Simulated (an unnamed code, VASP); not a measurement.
## One calculation of InSbMoO6, two programs

```
In Sb Mo O
1.0
     5.16998    0.00000    0.00000
     0.00000    5.39736    0.00000
     0.00000    0.00000    9.02708
In Sb Mo O
2 2 2 12
Direct
  0.00000 0.50000 0.52397
  0.50000 0.00000 0.47603
  0.00000 0.00000 0.76709
  0.50000 0.50000 0.23291
  0.50000 0.50000 0.80990
  0.00000 0.00000 0.19010
  0.21947 0.18196 0.61146
  0.78053 0.81804 0.61146
  0.71947 0.31804 0.38854
  0.28053 0.68196 0.38854
  0.25067 0.67947 0.70615
  0.74933 0.32053 0.70615
  0.75067 0.82053 0.29385
  0.24933 0.17947 0.29385
  0.34617 0.29354 0.92589
  0.65383 0.70646 0.92589
  0.84617 0.20646 0.07411
  0.15383 0.79354 0.07411
```

Alike in both runs: functional PBE; dispersion D3(BJ); k mesh 4 × 4 × 2; occupations gaussian, width 0.1 eV; no spin polarisation.

The unnamed code relaxed the structure, and its values are those at the end. VASP's run is a single point on that final structure, the one shown.

|  | VASP | unnamed code |
| --- | --- | --- |
| version | VASP 6.6.1 | unnamed code |
| potentials or method | VASP PAW PBE potentials, release 64 (In_d, Sb_d_GW, Mo_sv, O) | scalar-relativistic, plane waves, PAW |
| plane-wave cutoff (eV) | 700 | 420 |
| valence electrons in the cell | 156 | 156 |

```tsv
	VASP	unnamed code	unnamed code less VASP
gap on the k mesh at the Fermi level (eV)	2.43	2.44	+0.004
least direct gap on the mesh (eV)	2.70	2.70	+0.004
pressure (GPa)	0.1	0.0	-0.12
rms of the force components (eV/Å)	0.032	0.017	-0.0155
```

Spin-orbit coupling is off throughout.

Run times:

|  | unnamed code | VASP |
| --- | --- | --- |
| wall time | 206 s | not given |
| run on | 4 threads | 1 core |
| processor | AMD EPYC (Zen 3) | Intel Xeon Platinum 8259CL (Skylake/Cascade Lake) |
| launch command | `dft run input.yaml --threads 4 --pin off --max-ram 10240MiB --backend cpu --events-out ev --progress --plain --runs-dir out` | `mpirun -np 1 vasp_std > vasp.out` |

Each run was timed once on a shared host, so it is rough. The unnamed code's time covers its whole relaxation, of 7 steps. The unnamed code was a development build.
